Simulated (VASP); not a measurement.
Here is a VASP 6.6.1 calculation.

Contents of INCAR:

```
SYSTEM = As
ALGO = Normal ; EDIFF = 1E-6
ENCUT = 500 ; GGA_COMPAT = .FALSE.
ISIF = 2 ; ISMEAR = -1
LASPH = .TRUE. ; LCHARG = .TRUE.
LELF = .TRUE. ; LREAL = .FALSE.
LVHAR = .TRUE. ; LWAVE = .FALSE.
NBANDS = 12 ; NELM = 120
PREC = Accurate ; SIGMA = 0.02
```

KPOINTS

```
k-points
0
G
  8 8 8
  0 0 0
```

File POSCAR:

```
As
1.0
    1.8825594490      1.0868963622      3.3207855902
   -1.8825594490      1.0868963622      3.3207855902
    0.0000000000     -2.1737922518      3.3207857449
As
2
Direct
    0.7697968784      0.7697968784      0.7697968784
    0.2302031216      0.2302031216      0.2302031216
```

Potentials or basis: VASP PAW LDA potentials, release 64 (As).

Command:

```bash
$ cat potpaw_LDA.64/As/POTCAR > POTCAR
$ mpirun -np 1 vasp_std > vasp.out
```

(1) What does it give for the pressure?

(2) Predict the largest force.

Results:

(1) 0.5 GPa.

(2) 0.057 eV/Å.

Run time: the LDA single point behind this (2 atoms in its input) took 20 s of wall time on one MPI rank of Intel Xeon 8481C. The host was shared, so the time is rough.
